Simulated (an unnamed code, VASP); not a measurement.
Zn2Pt: VASP beside the unnamed code

```xyz
6
Lattice="4.0071 0.0000 0.0000 0.0000 4.0071 0.0000 0.0000 0.0000 5.7686" Properties=species:S:1:pos:R:3 pbc="T T T"
Zn    0.0000    2.0035    1.1710
Zn    0.0000    2.0035    4.0553
Zn    2.0035    0.0000    1.7133
Zn    2.0035    0.0000    4.5976
Pt    0.0000    0.0000    0.0000
Pt    2.0035    2.0035    2.8843
```

Alike in both runs: task relaxation of cell and atoms; functional PBE; k mesh 4 × 4 × 4; occupations gaussian, width 0.1 eV; no spin polarisation.

|  | VASP | unnamed code |
| --- | --- | --- |
| version | VASP 6.6.1 | unnamed code |
| potentials or method | VASP PAW PBE potentials, release 64 (Zn, Pt) | scalar-relativistic, plane waves, PAW |
| plane-wave cutoff (eV) | 600 | 420 |
| valence electrons in the cell | 68 | 84 |

|  | VASP | unnamed code | unnamed code less VASP |
| --- | --- | --- | --- |
| gap on the k mesh at the Fermi level, each at its own relaxed structure (eV) | none | none | - |
| relaxed volume (Å³/atom) | 17.79 | 17.69 | -0.104 |
| relaxed length of the cell vector where the two differ most in proportion (Å) | 5.821 | 5.871 | +0.0500 |

A gap of «none» marks a metal or a gap that the smearing closes. VASP's potentials hold 68 valence electrons a cell and the unnamed code's 84, so a difference there can come from the potentials and not from the codes.

The k mesh is coarse, so the values compare programs but aren't converged. Neither program's run includes spin-orbit coupling. Noted on VASP's run: the volume moved by over 15 %.

Time and hardware:

|  | VASP | unnamed code |
| --- | --- | --- |
| wall time | not given | 38 s |
| run on | 1 core | 1 thread |
| processor | Intel Xeon Platinum 8259CL (Skylake/Cascade Lake) | Arm Neoverse V1 |
| launch command | `mpirun -np 1 vasp_std > vasp.out` | `dft run input.yaml --threads 1 --pin off --max-ram 2560MiB --backend cpu --events-out ev --progress --plain --runs-dir out` |

Each run was timed once on a shared host, so it is rough. The unnamed code's time covers its whole relaxation, of 5 steps. The unnamed code was a development build.
